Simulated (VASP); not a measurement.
Here is a VASP 6.6.1 calculation.

The input INCAR:

```
PREC = Accurate
ENCUT = 500
EDIFF = 1E-6
ISMEAR = -1
SIGMA = 0.1
LREAL = F
LASPH = T
NELM = 120
ALGO = Normal
ISIF = 2
LWAVE = F
LCHARG = F
GGA = CA
NBANDS = 12
GGA_COMPAT = F
```

Contents of KPOINTS:

```
Automatic mesh
0
Gamma
  10 10 10
```

The input POSCAR:

```
Cr
1.0
   -1.3942485114      1.3942485114      1.3942485114
    1.3942485114     -1.3942485114      1.3942485114
    1.3942485114      1.3942485114     -1.3942485114
Cr
1
Direct
    0.0000000000      0.0000000000      0.0000000000
```

Potentials or basis: VASP PAW LDA potentials, release 64 (Cr_pv).

Command:

```console
$ cat potpaw_LDA.64/Cr_pv/POTCAR > POTCAR
$ mpirun -np 1 vasp_std > vasp.out
```

(1) What does it give for the pressure?

(2) Estimate the band gap on the k mesh.

Answers

(1) 0.4 GPa.

(2) zero (band 6 reaches 14.43 eV, above the bottom of band 7 at 10.72 eV).

Caveat: the run has no spin polarisation.

Timing: the LDA single point behind this took 8.7 s (wall time) on one MPI rank of Intel Xeon 8259CL. The host was shared with other jobs, which can slow a run.
